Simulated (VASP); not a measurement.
A run of VASP 6.6.1:

The input INCAR:

```
  PREC = Accurate
  ENCUT = 600
  EDIFF = 1E-6
  ISMEAR = -1
  SIGMA = 0.05
  LREAL = False
  LASPH = True
  NELM = 120
  ALGO = Normal
  ISIF = 2
  LWAVE = False
  LCHARG = True
  GGA = PS
  LELF = True
  LVHAR = True
  NBANDS = 15
  GGA_COMPAT = False
```

File KPOINTS:

```
Automatic mesh
0
Gamma
  14 14 14
```

The input POSCAR:

```
ZrC
1.0
    2.7165715489      0.0000000000      0.0000000000
    0.0000000000      2.7165715489      0.0000000000
    0.0000000000      0.0000000000      2.7165715489
Zr C
1 1
Direct
    0.0000000000      0.0000000000      0.0000000000
    0.5000000000      0.5000000000      0.5000000000
```

Potentials or basis: VASP PAW PBE potentials, release 64 (Zr_sv, C).

Launch:

```sh
$ cat potpaw_PBE.64/Zr_sv/POTCAR potpaw_PBE.64/C/POTCAR > POTCAR
$ mpirun -np 1 vasp_std > vasp.out
```

Hardware: 1 thread of Intel Xeon 8259CL (shared host).

Q: Estimate the wall time of this run.

A: It took 45 s on 1 thread of Intel Xeon 8259CL, on a shared host, peak memory 0.17 GiB. Counts: scf iterations 13, k points 120.
